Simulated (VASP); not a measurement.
Runs of VASP 6.6.1 on Ge. The structure is that of space group P6/mmm (No. 191), or close to it. The cells are those of the table. 

```csv
cell,gap on the mesh (eV),pressure (GPa)
"a = 2.841, b = 2.841, c = 2.643 Å, angles 90.0, 90.0, 121.8°, 1 atom",none,(b)
"a = 2.907, b = 2.907, c = 2.643 Å, angles 90.0, 90.0, 123.2°, 1 atom",none,-1.1
"a = 2.808, b = 2.808, c = 2.643 Å, angles 90.0, 90.0, 121.0°, 1 atom",none,2.9
"a = 2.742, b = 2.742, c = 2.643 Å, angles 90.0, 90.0, 119.4°, 1 atom",none,5.9
"a = 2.775, b = 2.775, c = 2.643 Å, angles 90.0, 90.0, 120.2°, 1 atom",none,(a)
```

Alike in all rows: task single point; level PBEsol; potentials or basis VASP PAW PBE potentials, release 64 (Ge_d); no spin polarisation; k mesh 24 × 24 × 22; cutoff (eV) 520; smearing gaussian 0.15 eV.

Q: Estimate the missing entries.

A: (a) 4.0; (b) 1.4.

Caveats: the PAW data sets were made with another functional, which shifts forces and pressure a little; the stress differs along the axes, from 1 to 9 GPa (at least some runs); the stress differs along the axes, from 0 to 6 GPa (at least some runs).

A k mesh can miss the band edges, and the runs leave out spin-orbit coupling on Ge.

A gap of «none» marks levels without a gap at the run's occupations.

Timing: 5 timed runs behind this (PBEsol single point) took 3.3 to 5.7 min of wall time each (median 4.2 min), on one MPI rank of AMD EPYC 9755 or Intel Xeon Platinum 8488C (Sapphire Rapids). Launch command: `mpirun -np 1 vasp_std > vasp.out`. The hosts were shared, so the times are rough.
